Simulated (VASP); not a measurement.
# Cs7Pb9Br24 (a cell with a defect) in VASP: relaxation of the atoms with PBEsol

Aim: the relaxation of the atoms of Cs7Pb9Br24 (a cell with a defect) with PBEsol.

Program: VASP 6.6.1. These are calculated values, not measurements. Logs are shortened: lines on timing, memory, paths and dates and some standing lists are left out, and cuts for length are marked.

## 1. The cell of the first run

The cell holds a defect, 40 atoms: a = 11.763 Å, b = 11.763 Å, c = 11.763 Å, α = 90.00°, β = 90.00°, γ = 90.00°.

## 2. Relaxation of the atoms, PBEsol

File INCAR:

```
SYSTEM = Cs7Pb9Br24
  PREC = Accurate
  ENCUT = 450
  EDIFF = 1E-7
  ISMEAR = -1
  SIGMA = 0.05
  LREAL = Auto
  LASPH = .True.
  NELM = 120
  ALGO = Normal
  ISIF = 2
  LWAVE = .False.
  LCHARG = .False.
  GGA = PS
  IBRION = 2
  NSW = 100
  EDIFFG = -0.03
  NELECT = 356.0
  ISYM = -1
  GGA_COMPAT = .False.
  NELMIN = 4
  KPAR = 1
```

File KPOINTS:

```
explicit points
1
Reciprocal
  0.25000000   0.25000000   0.25000000 1
```

File POSCAR:

```
Cs7Pb9Br24
1.0
   11.7633300000      0.0000000000      0.0000000000
    0.0000000000     11.7633300000      0.0000000000
    0.0000000000      0.0000000000     11.7633300000
Cs Pb Br
7 9 24
Direct
    0.0003450000      0.0033350000      0.0010040000
    0.9993930000      0.0035640000      0.5023220000
    0.0016560000      0.4982670000      0.9991660000
    0.0004110000      0.4989010000      0.5011520000
    0.5008720000      0.9983930000      0.9998280000
    0.5007100000      0.9994560000      0.5019940000
    0.5006540000      0.4970790000      0.9996110000
    0.4989590000      0.5007610000      0.4989020000
    0.2501740000      0.2490490000      0.2525980000
    0.2499730000      0.2492100000      0.7485070000
    0.2492970000      0.7485560000      0.2517760000
    0.2474880000      0.7486380000      0.7495740000
    0.7495290000      0.2507800000      0.2515880000
    0.7529290000      0.2491930000      0.7513620000
    0.7546550000      0.7538230000      0.2493650000
    0.7482070000      0.7466420000      0.7486710000
    0.2477400000      0.2473930000      0.0011230000
    0.2512620000      0.2502460000      0.5011850000
    0.2518120000      0.7523510000      0.9986680000
    0.2485430000      0.7516730000      0.5019060000
    0.7500870000      0.2474250000      0.9969080000
    0.7524330000      0.2484360000      0.5005990000
    0.7517540000      0.7501080000      0.0031410000
    0.7505500000      0.7501240000      0.4999680000
    0.9987450000      0.2494770000      0.2482380000
    0.0012630000      0.2481310000      0.7464750000
    0.9990540000      0.7512510000      0.2499510000
    0.9991190000      0.7472700000      0.7526610000
    0.5002970000      0.2515220000      0.2507800000
    0.4987230000      0.2503420000      0.7531620000
    0.4994870000      0.7505820000      0.2480940000
    0.4995170000      0.7522260000      0.7507170000
    0.2527570000      0.9988000000      0.2508620000
    0.2494390000      0.0003230000      0.7504470000
    0.2520680000      0.4992790000      0.2514940000
    0.2516670000      0.4944830000      0.7487850000
    0.7494190000      0.9984470000      0.2474430000
    0.7477120000      0.9994840000      0.7446650000
    0.7462550000      0.5008400000      0.2516120000
    0.7495530000      0.4994750000      0.7456730000
```

Potentials or basis: VASP PAW PBE potentials, release 64 (Cs_sv, Pb_d, Br).

On the command line:

```console
$ cat potpaw_PBE.64/Cs_sv/POTCAR potpaw_PBE.64/Pb_d/POTCAR potpaw_PBE.64/Br/POTCAR > POTCAR
$ mpirun -np 4 vasp_std > vasp.out
```

OUTCAR:

```text
SYSTEM = Cs7Pb9Br24
   PREC = Accurate
   ENCUT = 450
   EDIFF = 1E-7
   ISMEAR = -1
   LREAL = Auto
   LASPH = .True.
   NELM = 120
   ISIF = 2
   GGA = PS
   IBRION = 2
   NSW = 100
   EDIFFG = -0.03
   NELECT = 356.0
   ISYM = -1
   NELMIN = 4

 ion  position               nearest neighbor table
   1  0.000  0.003  0.001-
   2  0.999  0.004  0.502-
   3  0.002  0.498  0.999-
   4  0.000  0.499  0.501-
   5  0.501  0.998  1.000-
   6  0.501  0.999  0.502-
   7  0.501  0.497  1.000-
   8  0.499  0.501  0.499-
   9  0.250  0.249  0.253-  18 2.92  29 2.94  35 2.94  33 2.94  25 2.96  17 2.96
  10  0.250  0.249  0.749-  36 2.89  18 2.91  26 2.93  30 2.93  34 2.93  17 2.97
  11  0.249  0.749  0.252-  35 2.93  20 2.94  31 2.94  27 2.94  33 2.94  19 2.98
  12  0.247  0.749  0.750-  20 2.91  28 2.92  19 2.93  34 2.96  32 2.97  36 2.99
  13  0.750  0.251  0.252-  22 2.93  29 2.93  25 2.93  39 2.94  37 2.97  21 3.00
  14  0.753  0.249  0.751-  21 2.89  26 2.92  38 2.94  40 2.95  22 2.95  30 2.99
  15  0.755  0.754  0.249-  27 2.88  37 2.88  23 2.90  24 2.95  39 2.98  31 3.00
  16  0.748  0.747  0.749-  40 2.91  24 2.93  32 2.93  28 2.95  38 2.97  23 2.99
  17  0.248  0.247  0.001-   9 2.96  10 2.97
  18  0.251  0.250  0.501-  10 2.91   9 2.92
  19  0.252  0.752  0.999-  12 2.93  11 2.98
  20  0.249  0.752  0.502-  12 2.91  11 2.94
  21  0.750  0.247  0.997-  14 2.89  13 3.00
  22  0.752  0.248  0.501-  13 2.93  14 2.95
[... 16 lines left out ...]
  39  0.746  0.501  0.252-  13 2.94  15 2.98
  40  0.750  0.499  0.746-  16 2.91  14 2.95

IMPORTANT INFORMATION: All symmetrisations will be switched off!
NOSYMM: (Re-)initialisation of all symmetry stuff for point group C_1.

----------------------------------------------------------------------------------------

                                     Primitive cell

  volume of cell :    1627.7618

  direct lattice vectors                    reciprocal lattice vectors
    11.763330000  0.000000000  0.000000000     0.085009942  0.000000000  0.000000000
     0.000000000 11.763330000  0.000000000     0.000000000  0.085009942  0.000000000
     0.000000000  0.000000000 11.763330000     0.000000000  0.000000000  0.085009942

  length of vectors
    11.763330000 11.763330000 11.763330000     0.085009942  0.085009942  0.085009942

  position of ions in fractional coordinates (direct lattice)
     0.000345000  0.003335000  0.001004000
     0.999393000  0.003564000  0.502322000
     0.001656000  0.498267000  0.999166000
     0.000411000  0.498901000  0.501152000
     0.500872000  0.998393000  0.999828000
     0.500710000  0.999456000  0.501994000
[... 32 lines left out ...]
     0.746255000  0.500840000  0.251612000
     0.749553000  0.499475000  0.745673000

  ion indices of the primitive-cell ions
   primitive index   ion index
                 1           1
                 2           2
                 3           3
                 4           4
                 5           5
                 6           6
[... 32 lines left out ...]
                39          39
                40          40

----------------------------------------------------------------------------------------

 KPOINTS: explicit points

Read explicit list of k-points.

 Found      1 k-points:

 Following reciprocal coordinates:
            Coordinates               Weight
  0.250000  0.250000  0.250000      1.000000
   k-points           NKPTS =      1   k-points in BZ     NKDIM =      1   number of bands    NBANDS=    216
   number of dos      NEDOS =    301   number of ions     NIONS =     40
   total plane-waves  NPLWV = 592704
   dimension x,y,z NGX =    84 NGY =   84 NGZ =   84
   dimension x,y,z NGXF=   168 NGYF=  168 NGZF=  168
   ions per type =               7   9  24
   NGX,Y,Z   is equivalent  to a cutoff of  11.87, 11.87, 11.87 a.u.
   NGXF,Y,Z  is equivalent  to a cutoff of  23.74, 23.74, 23.74 a.u.
 SYSTEM =  Cs7Pb9Br24
   PREC   = accura    normal or accurate (medium, high low for compatibility)
   ISTART =      0    job   : 0-new  1-cont  2-samecut
   ICHARG =      2    charge: 1-file 2-atom 10-const
   ISPIN  =      1    spin polarized calculation?
   LNONCOLLINEAR =      F non collinear calculations
   LSORBIT =      F    spin-orbit coupling
   LASPH  =      T    aspherical Exc in radial PAW
   ENCUT  =  450.0 eV  33.07 Ry    5.75 a.u.  20.35 20.35 20.35*2*pi/ulx,y,z
   NELM   =    120;   NELMIN=  4; NELMDL= -5     # of ELM steps
   EDIFF  = 0.1E-06   stopping-criterion for ELM
   LREAL  =      T    real-space projection
   EDIFFG = -.3E-01   stopping-criterion for IOM
   NSW    =    100    number of steps for IOM
   IBRION =      2    ionic relax: 0-MD 1-quasi-New 2-CG
   NFREE  =      1    steps in history (QN), initial steepest desc. (CG)
   ISIF   =      2    stress and relaxation
   ISYM   =     -1    0-nonsym 1-usesym 2-fastsym
   POTIM  = 0.5000    time-step for ionic-motion
   TEBEG  =    0.0;   TEEND  =   0.0 temperature during run
   PSTRESS=    0.0 pullay stress
   NELECT =     356.0000    total number of electrons
   NUPDOWN=      -1.0000    fix difference up-down
   EMIN   =  10.00;   EMAX   =-10.00  energy-range for DOS
   EFERMI =   0.00;   METHOD = LEGACY
   ISMEAR =    -1;   SIGMA  =   0.05  broadening in eV -4-tet -1-fermi 0-gaus
   EFERMI_NEDOS =   21; number of points for ismear=-14 and -15
   IALGO  =     38    algorithm
   IMIX   =      4    mixing-type and parameters
     AMIX     =   0.40;   BMIX     =  1.00
     AMIX_MAG =   1.60;   BMIX_MAG =  1.00
  volume/ion in A,a.u.               =      40.69       274.62
  Fermi-wavevector in a.u.,A,eV,Ry     =   0.986343  1.863918 13.236729  0.972872
  Thomas-Fermi vector in A             =   2.117717
   LORBIT       =      0    0 simple, 1 ext, 2 COOP (PROOUT), +10 PAW based schemes
   GGA     = PS    functional components
   LHFCALC =     F    Hartree Fock is set to
   AEXX    =    0.0000 exact exchange contribution
   IVDW    =     0    specifies the selected vdW correction
   LEPSILON=     F    determine dielectric tensor
   LRPA    =     F    only Hartree local field effects (RPA)
 conjugate gradient relaxation of ions
 non-spin polarized calculation
  energy-cutoff  :      450.00
  volume of cell :     1627.76
 maximum number of plane-waves:     35294
 NGX is ok and might be reduce to    84

--------------------------------------- Ionic step        1  -------------------------------------------

 number of electron     355.9999998 magnetization

 Free energy of the ion-electron system (eV)
  ---------------------------------------------------
  ext. energy  EPLUGINS =         0.00000000
  ---------------------------------------------------
  free energy    TOTEN  =      -134.20398284 eV

  energy without entropy =     -134.20229566  energy(sigma->0) =     -134.20313925

------------------------ aborting loop because EDIFF is reached ----------------------------------------

  FORCE on cell =-STRESS in cart. coord.  units (eV):
  Direction    XX          YY          ZZ          XY          YZ          ZX
  --------------------------------------------------------------------------------------
  -------------------------------------------------------------------------------------
  Total      -11.2982234    -11.0384802    -11.3999978     -0.3162391     -0.2046945     -0.1712825
  in kB      -11.1206430    -10.8649823    -11.2208177     -0.3112686     -0.2014772     -0.1685904
  external PRESSURE =     -11.0688144 kB  Pullay stress =       0.0000000 kB
[... 203 lines left out ...]
  FREE ENERGIE OF THE ION-ELECTRON SYSTEM (eV)
  ---------------------------------------------------
  free  energy   TOTEN  =      -134.4458782414 eV

  energy  without entropy=     -134.4456409709  energy(sigma->0) =     -134.44575961

[... ionic steps 4 to 70 ...]

--------------------------------------- Ionic step       71  -------------------------------------------

 number of electron     356.0000002 magnetization

------------------------ aborting loop because EDIFF is reached ----------------------------------------

  FORCE on cell =-STRESS in cart. coord.  units (eV):
  Direction    XX          YY          ZZ          XY          YZ          ZX
  --------------------------------------------------------------------------------------
  -------------------------------------------------------------------------------------
  Total       -8.8689759    -12.7827745    -13.7015798     -0.2561263     -0.0858409      0.6097553
  in kB       -8.7295773    -12.5818606    -13.4862245     -0.2521006     -0.0844917      0.6001714
  external PRESSURE =     -11.5992208 kB  Pullay stress =       0.0000000 kB
[... 133 lines left out ...]
  energy  without entropy=     -137.0280080581  energy(sigma->0) =     -137.02800806

--------------------------------------- Ionic step       73  -------------------------------------------

 number of electron     355.9999996 magnetization

 Free energy of the ion-electron system (eV)
  ---------------------------------------------------
  ext. energy  EPLUGINS =         0.00000000
  ---------------------------------------------------
  free energy    TOTEN  =      -137.03139396 eV

  energy without entropy =     -137.03139396  energy(sigma->0) =     -137.03139396

 E-fermi :   1.3279     XC(G=0):  -7.7311

 val. band max:        0.0723846172   @ k =   0.2500   0.2500   0.2500
 cond. band min:       3.0072013098   @ k =   0.2500   0.2500   0.2500
 fundamental gap:      2.9348166926
 Fermi energy:         1.3278509393

 k-point     1 :       0.2500    0.2500    0.2500
  band No.  band energies     occupation
      1     -20.0386      2.00000
      2     -20.0033      2.00000
      3     -19.9904      2.00000
      4     -19.9702      2.00000
      5     -19.9609      2.00000
      6     -19.9330      2.00000
[... 182 lines left out ...]
    189       3.7289      0.00000
    190       3.8179      0.00000
 [bands above 190 left out]

------------------------ aborting loop because EDIFF is reached ----------------------------------------

  FORCE on cell =-STRESS in cart. coord.  units (eV):
  Direction    XX          YY          ZZ          XY          YZ          ZX
  --------------------------------------------------------------------------------------
  -------------------------------------------------------------------------------------
  Total       -8.8891023    -12.8441567    -13.6138220     -0.2634035     -0.1106048      0.6796706
  in kB       -8.7493874    -12.6422780    -13.3998460     -0.2592635     -0.1088663      0.6689878
  external PRESSURE =     -11.5971704 kB  Pullay stress =       0.0000000 kB
[... 55 lines left out ...]
  FREE ENERGIE OF THE ION-ELECTRON SYSTEM (eV)
  ---------------------------------------------------
  free  energy   TOTEN  =      -137.0313939614 eV

  energy  without entropy=     -137.0313939613  energy(sigma->0) =     -137.03139396

 reached required accuracy - stopping structural energy minimisation
```

Wall time 3 h (4 MPI ranks of Intel Xeon Platinum 8175M at 2.50GHz (Skylake/Cascade Lake), shared host); peak memory 0.51 GiB.

Results:

- Free energy: -137.0314 eV
- Energy gained by relaxing: 70.7 meV/atom
- Ionic steps: 73
- Largest force after relaxing: 0.028 eV/Å

Forces on the atoms (eV/Å):
```
Cs   0.010  0.007  0.008
Cs   0.010  0.002  0.003
Cs   0.006  0.002 -0.004
Cs   0.003  0.010  0.004
Cs  -0.005  0.004 -0.001
Cs  -0.011 -0.011  0.008
Cs  -0.005 -0.004 -0.001
Pb  -0.012  0.002  0.018
Pb   0.008  0.000  0.006
Pb  -0.004 -0.017  0.010
Pb   0.002 -0.011 -0.020
Pb  -0.003 -0.002  0.007
Pb  -0.006  0.012 -0.001
Pb  -0.005  0.004  0.006
Pb   0.008  0.005  0.007
Pb   0.001  0.001 -0.002
Br  -0.011 -0.009 -0.001
Br   0.007 -0.004 -0.017
Br  -0.004  0.007 -0.006
Br   0.001  0.002  0.008
Br   0.023 -0.011 -0.012
Br  -0.007 -0.007  0.006
Br   0.003 -0.002  0.007
Br  -0.010 -0.004 -0.001
Br  -0.004 -0.005 -0.002
Br   0.005  0.006 -0.006
Br  -0.002  0.012 -0.001
Br   0.002 -0.005  0.012
Br  -0.003  0.002 -0.019
Br   0.007 -0.007  0.000
Br  -0.013  0.008 -0.003
Br  -0.002  0.003 -0.002
Br  -0.005  0.005  0.006
Br  -0.003  0.014 -0.003
Br  -0.006  0.004 -0.004
Br   0.015 -0.007 -0.003
Br   0.007  0.002 -0.003
Br  -0.007 -0.013  0.000
Br   0.008 -0.004 -0.007
Br   0.003  0.007  0.002
```

The path:
```csv
step,energy change (eV),largest force (eV/Å),pressure (GPa)
1,0.0000,0.4121,-1.11
3,-0.2419,0.2689,-1.12
5,-0.2616,0.3186,-1.11
7,-0.6207,0.2889,-1.14
9,-0.9508,0.4684,-1.06
11,-1.0536,0.5938,-1.04
13,-1.2969,0.4140,-0.78
15,-1.4734,0.6724,-0.68
17,-1.6461,0.8834,-0.56
19,-1.8905,0.2272,-0.73
21,-2.0814,0.2294,-0.77
23,-2.2207,0.1546,-0.64
25,-2.2725,0.1208,-0.64
27,-2.3231,0.1280,-0.66
29,-2.3562,0.0880,-0.66
31,-2.3808,0.0908,-0.68
33,-2.4131,0.2271,-0.72
35,-2.4587,0.1573,-0.79
37,-2.5014,0.1340,-0.82
39,-2.5533,0.1640,-0.82
41,-2.5739,0.1663,-0.85
43,-2.6088,0.0742,-0.89
45,-2.6320,0.1414,-0.90
47,-2.6532,0.0714,-0.97
49,-2.6706,0.1036,-1.01
51,-2.6884,0.0694,-1.04
53,-2.7073,0.0834,-1.08
55,-2.7181,0.1239,-1.09
57,-2.7479,0.1694,-1.16
59,-2.7667,0.0983,-1.17
61,-2.7762,0.0771,-1.17
63,-2.7921,0.0607,-1.17
65,-2.8039,0.0473,-1.18
67,-2.8123,0.0390,-1.17
69,-2.8175,0.0322,-1.17
71,-2.8227,0.0326,-1.16
73,-2.8274,0.0282,-1.16
```

Final structure:
```yaml
crystal:
  lattice:
    - [11.76333, 0.00000, 0.00000]
    - [0.00000, 11.76333, 0.00000]
    - [0.00000, 0.00000, 11.76333]
  atoms:
    - { symbol: Cs, position: [0.98762, 0.00159, 0.98356] }
    - { symbol: Cs, position: [0.98211, 0.98416, 0.52056] }
    - { symbol: Cs, position: [0.98856, 0.48994, 0.97026] }
    - { symbol: Cs, position: [0.98435, 0.48812, 0.50875] }
    - { symbol: Cs, position: [0.50773, 0.00633, 0.98843] }
    - { symbol: Cs, position: [0.50814, 0.01716, 0.52808] }
    - { symbol: Cs, position: [0.52706, 0.50562, 0.96952] }
    - { symbol: Pb, position: [0.44416, 0.50012, 0.37497] }
    - { symbol: Pb, position: [0.24291, 0.23981, 0.24867] }
    - { symbol: Pb, position: [0.25574, 0.25413, 0.75088] }
    - { symbol: Pb, position: [0.24255, 0.75716, 0.25099] }
    - { symbol: Pb, position: [0.25521, 0.74796, 0.75350] }
    - { symbol: Pb, position: [0.75106, 0.25038, 0.25562] }
    - { symbol: Pb, position: [0.75289, 0.24998, 0.75174] }
    - { symbol: Pb, position: [0.75107, 0.74874, 0.25727] }
    - { symbol: Pb, position: [0.75174, 0.74887, 0.75114] }
    - { symbol: Br, position: [0.24422, 0.19765, 0.99901] }
    - { symbol: Br, position: [0.28019, 0.32773, 0.49238] }
    - { symbol: Br, position: [0.22737, 0.79938, 0.99789] }
    - { symbol: Br, position: [0.29382, 0.67572, 0.48919] }
    - { symbol: Br, position: [0.75257, 0.28371, 0.00427] }
    - { symbol: Br, position: [0.76056, 0.20703, 0.50288] }
    - { symbol: Br, position: [0.77946, 0.71912, 0.00445] }
    - { symbol: Br, position: [0.72874, 0.79893, 0.50303] }
    - { symbol: Br, position: [0.99907, 0.28477, 0.25581] }
    - { symbol: Br, position: [0.00433, 0.25400, 0.74594] }
    - { symbol: Br, position: [0.99947, 0.73439, 0.30062] }
    - { symbol: Br, position: [0.00416, 0.73951, 0.72229] }
    - { symbol: Br, position: [0.49595, 0.26793, 0.25428] }
    - { symbol: Br, position: [0.50297, 0.23384, 0.76953] }
    - { symbol: Br, position: [0.49657, 0.71486, 0.23097] }
    - { symbol: Br, position: [0.50279, 0.76666, 0.78883] }
    - { symbol: Br, position: [0.25095, 0.99734, 0.32043] }
    - { symbol: Br, position: [0.24569, 0.99954, 0.70350] }
    - { symbol: Br, position: [0.27222, 0.49636, 0.20083] }
    - { symbol: Br, position: [0.25415, 0.49972, 0.81201] }
    - { symbol: Br, position: [0.74540, 0.99927, 0.21015] }
    - { symbol: Br, position: [0.75914, 0.99959, 0.78143] }
    - { symbol: Br, position: [0.71754, 0.49896, 0.31473] }
    - { symbol: Br, position: [0.75425, 0.49923, 0.73361] }
```

Levels at points of the mesh, in eV from the Fermi level:
```tsv
k point	band 176	band 177	band 178	band 179	band 180	band 181
(0.25, 0.25, 0.25)	-1.60	-1.52	-1.26	1.68	1.74	1.84
```

Caveat: the cell carries a net charge on a neutralising background, which shifts energy and pressure; the cell is charged against a uniform background, so pressure and absolute levels hang on convention; the PAW data sets were made with another functional, which shifts forces and pressure a little; spin-orbit coupling is left out, which moves the levels of the heavy elements.
